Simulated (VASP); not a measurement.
# Nb2SnSe (P4mm) in VASP: single point with PBE

Aim: the single point of Nb2SnSe with PBE.

All numbers are computed with VASP 6.6.1; they aren't measurements. Logs are shortened: lines on timing, memory, paths and dates and some standing lists are left out, and cuts for length are marked.

### Step 1. The cell of the first run

It takes space group P4mm (No. 99, tetragonal). Conventional cell: a = 3.327 Å, b = 3.327 Å, c = 8.593 Å, α = 90.00°, β = 90.00°, γ = 90.00°. Nb (site symmetry 4mm) has 8 Nb at 2.81 to 3.33 Å and 4 Sn at 2.92 Å within 3.7 Å. Within 3.4 Å of Nb (site symmetry 4mm) lie 1 Se at 2.45 Å and 8 Nb at 2.81 to 3.33 Å and 1 Sn at 3.26 Å. Within 3.8 Å of Sn (site symmetry 4mm) lie 1 Se at 2.88 Å and 5 Nb at 2.92 to 3.26 Å and 4 Sn at 3.33 Å. Se (site symmetry 4mm) has 1 Nb at 2.45 Å and 1 Sn at 2.88 Å and 4 Se at 3.33 Å within 3.4 Å.

The cell was generated, and may not be a known phase.

### Step 2. Single point, PBE

Input file INCAR:

```
SYSTEM = Nb2SnSe
PREC     = Accurate       ! precision mode
ENCUT    = 500            ! plane-wave cutoff, eV
EDIFF    = 1E-6           ! SCF threshold, eV
ISMEAR   = 0              ! smearing method
SIGMA    = 0.15           ! smearing width, eV
LREAL    = .FALSE.        ! projectors in reciprocal space
LASPH    = .TRUE.         ! aspherical terms in the spheres
NELM     = 120            ! most SCF steps
ALGO     = Normal         ! electronic algorithm
ISIF     = 2              ! what is computed and relaxed
LWAVE    = .FALSE.        ! write WAVECAR
LCHARG   = .TRUE.         ! write CHGCAR
GGA      = PE             ! functional
LELF     = .TRUE.         ! ELF
LVHAR    = .TRUE.       
NBANDS   = 31             ! bands
GGA_COMPAT= .FALSE.
```

Input file KPOINTS:

```
Automatic mesh
0
G
  4 4 2
  0 0 0
```

Input file POSCAR:

```
Nb2SnSe
1.0
    3.3271470148      0.0000000000      0.0000000000
    0.0000000000      3.3271470148      0.0000000000
    0.0000000000      0.0000000000      8.5925984789
Nb Sn Se
2 1 1
Direct
    0.5000000000      0.5000000000      0.7522130659
    0.0000000000      0.0000000000      0.5731251331
    0.0000000000      0.0000000000      0.9530806075
    0.0000000000      0.0000000000      0.2876808735
```

Potentials or basis: VASP PAW PBE potentials, release 64 (Nb_sv, Sn_d, Se).

The run is started by

```bash
$ cat potpaw_PBE.64/Nb_sv/POTCAR potpaw_PBE.64/Sn_d/POTCAR potpaw_PBE.64/Se/POTCAR > POTCAR
$ mpirun -np 1 vasp_std > vasp.out
```

OUTCAR:

```text
SYSTEM = Nb2SnSe
   PREC = Accurate
   ENCUT = 500
   EDIFF = 1E-6
   ISMEAR = 0
   LREAL = .FALSE.
   LASPH = .TRUE.
   NELM = 120
   ISIF = 2
   GGA = PE

 ion  position               nearest neighbor table
   1  0.500  0.500  0.752-   2 2.81   2 2.81   2 2.81   2 2.81   3 2.92   3 2.92   3 2.92   3 2.92

   2  0.000  0.000  0.573-   4 2.45   1 2.81   1 2.81   1 2.81   1 2.81   3 3.26
   3  0.000  0.000  0.953-   4 2.88   1 2.92   1 2.92   1 2.92   1 2.92   2 3.26
   4  0.000  0.000  0.288-   2 2.45   3 2.88

  LATTYP: Found a simple tetragonal cell.
 ALAT       =     3.3271470148
 C/A-ratio  =     2.5825725286

  Lattice vectors:

 A1 = (   3.3271470148,   0.0000000000,   0.0000000000)
 A2 = (   0.0000000000,   3.3271470148,   0.0000000000)
 A3 = (   0.0000000000,   0.0000000000,   8.5925984789)

Analysis of symmetry for initial positions (statically):
=====================================================================
 Subroutine PRICEL returns:
 Original cell was already a primitive cell.

 Routine SETGRP: Setting up the symmetry group for a
 simple tetragonal supercell.

 Subroutine GETGRP returns: Found  8 space group operations
 (whereof  8 operations were pure point group operations)
 out of a pool of 16 trial point group operations.

The static configuration has the point symmetry C_4v.

Analysis of symmetry for dynamics (positions and initial velocities):
=====================================================================
 Subroutine PRICEL returns:
 Original cell was already a primitive cell.

 Routine SETGRP: Setting up the symmetry group for a
 simple tetragonal supercell.

 Subroutine GETGRP returns: Found  8 space group operations
 (whereof  8 operations were pure point group operations)
 out of a pool of 16 trial point group operations.

The dynamic configuration has the point symmetry C_4v.

 Subroutine INISYM returns: Found  8 space group operations
 (whereof  8 operations are pure point group operations),
 and found     1 'primitive' translations

----------------------------------------------------------------------------------------

                                     Primitive cell

  volume of cell :      95.1193

  direct lattice vectors                    reciprocal lattice vectors
     3.327147015  0.000000000  0.000000000     0.300557804  0.000000000  0.000000000
     0.000000000  3.327147015  0.000000000     0.000000000  0.300557804  0.000000000
     0.000000000  0.000000000  8.592598479     0.000000000  0.000000000  0.116379231

  length of vectors
     3.327147015  3.327147015  8.592598479     0.300557804  0.300557804  0.116379231

  position of ions in fractional coordinates (direct lattice)
     0.500000000  0.500000000  0.752213066
     0.000000000  0.000000000  0.573125133
     0.000000000  0.000000000  0.953080607
     0.000000000  0.000000000  0.287680874

  ion indices of the primitive-cell ions
   primitive index   ion index
                 1           1
                 2           2
                 3           3
                 4           4

----------------------------------------------------------------------------------------

 KPOINTS: Automatic mesh

Automatic generation of k-mesh.
 Grid dimensions read from file:
 generate k-points for:    4    4    2

 Generating k-lattice:

  Cartesian coordinates                     Fractional coordinates (reciprocal lattice)
     0.075139451  0.000000000  0.000000000     0.250000000  0.000000000  0.000000000
     0.000000000  0.075139451  0.000000000     0.000000000  0.250000000  0.000000000
     0.000000000  0.000000000  0.058189615     0.000000000  0.000000000  0.500000000

  Length of vectors
     0.075139451  0.075139451  0.058189615

  Shift w.r.t. Gamma in fractional coordinates (k-lattice)
     0.000000000  0.000000000  0.000000000

 Subroutine IBZKPT returns following result:
 ===========================================

 Found     12 irreducible k-points:

 Following reciprocal coordinates:
            Coordinates               Weight
  0.000000  0.000000  0.000000      1.000000
  0.250000  0.000000  0.000000      4.000000
  0.500000  0.000000  0.000000      2.000000
  0.250000  0.250000  0.000000      4.000000
  0.500000  0.250000  0.000000      4.000000
  0.500000  0.500000  0.000000      1.000000
  0.000000  0.000000  0.500000      1.000000
  0.250000  0.000000  0.500000      4.000000
  0.500000  0.000000  0.500000      2.000000
  0.250000  0.250000  0.500000      4.000000
  0.500000  0.250000  0.500000      4.000000
  0.500000  0.500000  0.500000      1.000000
   k-points           NKPTS =     12   k-points in BZ     NKDIM =     12   number of bands    NBANDS=     31
   number of dos      NEDOS =    301   number of ions     NIONS =      4
   total plane-waves  NPLWV =  36864
   dimension x,y,z NGX =    24 NGY =   24 NGZ =   64
   dimension x,y,z NGXF=    48 NGYF=   48 NGZF=  128
   ions per type =               2   1   1
   NGX,Y,Z   is equivalent  to a cutoff of  11.99, 11.99, 12.38 a.u.
   NGXF,Y,Z  is equivalent  to a cutoff of  23.98, 23.98, 24.76 a.u.
 SYSTEM =  Nb2SnSe
   PREC   = accura    normal or accurate (medium, high low for compatibility)
   ISTART =      0    job   : 0-new  1-cont  2-samecut
   ICHARG =      2    charge: 1-file 2-atom 10-const
   ISPIN  =      1    spin polarized calculation?
   LNONCOLLINEAR =      F non collinear calculations
   LSORBIT =      F    spin-orbit coupling
   LASPH  =      T    aspherical Exc in radial PAW
   ENCUT  =  500.0 eV  36.75 Ry    6.06 a.u.   6.07  6.07 15.67*2*pi/ulx,y,z
   NELM   =    120;   NELMIN=  2; NELMDL= -5     # of ELM steps
   EDIFF  = 0.1E-05   stopping-criterion for ELM
   LREAL  =      F    real-space projection
   EDIFFG = 0.1E-04   stopping-criterion for IOM
   NSW    =      0    number of steps for IOM
   IBRION =     -1    ionic relax: 0-MD 1-quasi-New 2-CG
   NFREE  =      0    steps in history (QN), initial steepest desc. (CG)
   ISIF   =      2    stress and relaxation
   ISYM   =      2    0-nonsym 1-usesym 2-fastsym
   POTIM  = 0.5000    time-step for ionic-motion
   TEBEG  =    0.0;   TEEND  =   0.0 temperature during run
   PSTRESS=    0.0 pullay stress
   NELECT =      46.0000    total number of electrons
   NUPDOWN=      -1.0000    fix difference up-down
   EMIN   =  10.00;   EMAX   =-10.00  energy-range for DOS
   EFERMI =   0.00;   METHOD = LEGACY
   ISMEAR =     0;   SIGMA  =   0.15  broadening in eV -4-tet -1-fermi 0-gaus
   EFERMI_NEDOS =   21; number of points for ismear=-14 and -15
   IALGO  =     38    algorithm
   IMIX   =      4    mixing-type and parameters
     AMIX     =   0.40;   BMIX     =  1.00
     AMIX_MAG =   1.60;   BMIX_MAG =  1.00
  volume/ion in A,a.u.               =      23.78       160.47
  Fermi-wavevector in a.u.,A,eV,Ry     =   1.285004  2.428306 22.466433  1.651236
  Thomas-Fermi vector in A             =   2.417164
   LORBIT       =      0    0 simple, 1 ext, 2 COOP (PROOUT), +10 PAW based schemes
   GGA     = PE    functional components
   LHFCALC =     F    Hartree Fock is set to
   AEXX    =    0.0000 exact exchange contribution
   IVDW    =     0    specifies the selected vdW correction
   LEPSILON=     F    determine dielectric tensor
   LRPA    =     F    only Hartree local field effects (RPA)
 non-spin polarized calculation
 Gauss-broadening in eV      SIGMA  =   0.15
  energy-cutoff  :      500.00
  volume of cell :       95.12
 maximum number of plane-waves:      2456
   NGX = 13   NGY = 13   NGZ = 31

 number of electron      45.9999995 magnetization

 Free energy of the ion-electron system (eV)
  ---------------------------------------------------
  ext. energy  EPLUGINS =         0.00000000
  ---------------------------------------------------
  free energy    TOTEN  =       -27.34603751 eV

  energy without entropy =      -27.32229384  energy(sigma->0) =      -27.33416568

 E-fermi :   7.0740     XC(G=0): -10.4713

 val. band max:        7.0595933048   @ k =   0.2500   0.0000   0.5000
 cond. band min:       7.4791231645   @ k =   0.5000   0.2500   0.5000
 fundamental gap:      0.4195298597
 Fermi energy:         7.0739808226

 k-point     1 :       0.0000    0.0000    0.0000
  band No.  band energies     occupation
      1     -47.5137      2.00000
      2     -47.2444      2.00000
      3     -23.8057      2.00000
      4     -23.6075      2.00000
      5     -23.6075      2.00000
      6     -23.3365      2.00000
[... 23 lines left out ...]
     30      11.3492      0.00000
     31      13.1689      0.00000

 k-point     2 :       0.2500    0.0000    0.0000
  band No.  band energies     occupation
      1     -47.4733      2.00000
      2     -47.2682      2.00000
      3     -23.8644      2.00000
      4     -23.7867      2.00000
      5     -23.5173      2.00000
      6     -23.2236      2.00000
[... 23 lines left out ...]
     30      11.0018      0.00000
     31      11.5267      0.00000

 k-point     3 :       0.5000    0.0000    0.0000
  band No.  band energies     occupation
      1     -47.4159      2.00000
      2     -47.3090      2.00000
      3     -23.9631      2.00000
      4     -23.8856      2.00000
      5     -23.3315      2.00000
      6     -23.2842      2.00000
[... 23 lines left out ...]
     30      10.9680      0.00000
     31      11.2129      0.00000

 k-point     4 :       0.2500    0.2500    0.0000
  band No.  band energies     occupation
      1     -47.4442      2.00000
      2     -47.2803      2.00000
      3     -23.8654      2.00000
      4     -23.7731      2.00000
      5     -23.6675      2.00000
      6     -23.3004      2.00000
[... 23 lines left out ...]
     30      11.2599      0.00000
     31      11.6153      0.00000

 k-point     5 :       0.5000    0.2500    0.0000
  band No.  band energies     occupation
      1     -47.4074      2.00000
      2     -47.2999      2.00000
      3     -23.9272      2.00000
      4     -23.8814      2.00000
      5     -23.5378      2.00000
      6     -23.4362      2.00000
[... 23 lines left out ...]
     30      10.9752      0.00000
     31      11.9212      0.00000

 k-point     6 :       0.5000    0.5000    0.0000
  band No.  band energies     occupation
      1     -47.3989      2.00000
      2     -47.2909      2.00000
      3     -23.9340      2.00000
      4     -23.9340      2.00000
      5     -23.6138      2.00000
      6     -23.4453      2.00000
[... 23 lines left out ...]
     30      10.9329      0.00000
     31      11.6328      0.00000

 k-point     7 :       0.0000    0.0000    0.5000
  band No.  band energies     occupation
      1     -47.5137      2.00000
      2     -47.2444      2.00000
      3     -23.8057      2.00000
      4     -23.6075      2.00000
      5     -23.6075      2.00000
      6     -23.3366      2.00000
[... 23 lines left out ...]
     30      11.9517      0.00000
     31      12.6796      0.00000

 k-point     8 :       0.2500    0.0000    0.5000
  band No.  band energies     occupation
      1     -47.4733      2.00000
      2     -47.2682      2.00000
      3     -23.8644      2.00000
      4     -23.7866      2.00000
      5     -23.5173      2.00000
      6     -23.2236      2.00000
[... 23 lines left out ...]
     30      10.8348      0.00000
     31      12.7658      0.00000

 k-point     9 :       0.5000    0.0000    0.5000
  band No.  band energies     occupation
      1     -47.4159      2.00000
      2     -47.3090      2.00000
      3     -23.9631      2.00000
      4     -23.8856      2.00000
      5     -23.3315      2.00000
      6     -23.2842      2.00000
[... 23 lines left out ...]
     30      10.9810      0.00000
     31      11.4968      0.00000

 k-point    10 :       0.2500    0.2500    0.5000
  band No.  band energies     occupation
      1     -47.4442      2.00000
      2     -47.2803      2.00000
      3     -23.8654      2.00000
      4     -23.7731      2.00000
      5     -23.6675      2.00000
      6     -23.3004      2.00000
[... 23 lines left out ...]
     30      11.0924      0.00000
     31      11.6046      0.00000

 k-point    11 :       0.5000    0.2500    0.5000
  band No.  band energies     occupation
      1     -47.4074      2.00000
      2     -47.2999      2.00000
      3     -23.9272      2.00000
      4     -23.8814      2.00000
      5     -23.5378      2.00000
      6     -23.4362      2.00000
[... 23 lines left out ...]
     30      11.5034      0.00000
     31      12.3861      0.00000

 k-point    12 :       0.5000    0.5000    0.5000
  band No.  band energies     occupation
      1     -47.3989      2.00000
      2     -47.2909      2.00000
      3     -23.9340      2.00000
      4     -23.9340      2.00000
      5     -23.6138      2.00000
      6     -23.4453      2.00000
[... 23 lines left out ...]
     30      10.9640      0.00000
     31      11.5243      0.00000

------------------------ aborting loop because EDIFF is reached ----------------------------------------

  FORCE on cell =-STRESS in cart. coord.  units (eV):
  Direction    XX          YY          ZZ          XY          YZ          ZX
  --------------------------------------------------------------------------------------
  -------------------------------------------------------------------------------------
  Total       -0.0699491     -0.0699491     -0.0984204      0.0000000      0.0000000     -0.0000000
  in kB       -1.1782133     -1.1782133     -1.6577819      0.0000000      0.0000000     -0.0000000
  external PRESSURE =      -1.3380695 kB  Pullay stress =       0.0000000 kB

 VOLUME and BASIS-vectors are now :
 -----------------------------------------------------------------------------
  energy-cutoff  :      500.00
  volume of cell :       95.12
      direct lattice vectors                 reciprocal lattice vectors
     3.327147015  0.000000000  0.000000000     0.300557804  0.000000000  0.000000000
     0.000000000  3.327147015  0.000000000     0.000000000  0.300557804  0.000000000
     0.000000000  0.000000000  8.592598479     0.000000000  0.000000000  0.116379231

 POSITION                                       TOTAL-FORCE (eV/Angst)
 -----------------------------------------------------------------------------------
      1.66357      1.66357      6.46346         0.000000      0.000000     -0.011579
      0.00000      0.00000      4.92463         0.000000     -0.000000     -0.004344
      0.00000      0.00000      8.18944         0.000000      0.000000      0.003142
      0.00000      0.00000      2.47193         0.000000      0.000000      0.012781
 -----------------------------------------------------------------------------------
    total drift:                                0.000000      0.000000      0.000538

  FREE ENERGIE OF THE ION-ELECTRON SYSTEM (eV)
  ---------------------------------------------------
  free  energy   TOTEN  =       -27.3460375077 eV

  energy  without entropy=      -27.3222938429  energy(sigma->0) =      -27.33416568
```

Run time: 39 s. Hardware: 1 thread of Intel Xeon 8481C, shared host; peak memory 0.2 GiB.

Results:

```yaml
Free_energy: -27.3460 eV
Pressure: -0.1 GPa
Largest_force: 0.013 eV/Å
Band_gap_on_the_k_mesh: zero (bands 23 and 24 overlap by 1.17 eV)
```

Forces in eV/Å, atoms in the order of the input:
```
Nb   0.000  0.000 -0.012
Nb   0.000  0.000 -0.004
Sn   0.000  0.000  0.003
Se   0.000  0.000  0.013
```

Caveat: the k points lie up to 0.47 Å⁻¹ apart, too coarse for converged energies and pressures of a metal; spin-orbit coupling is left out, which moves the levels of the heavy elements.

The gap in the log of VASP goes by the Fermi energy; the results here count the filled bands.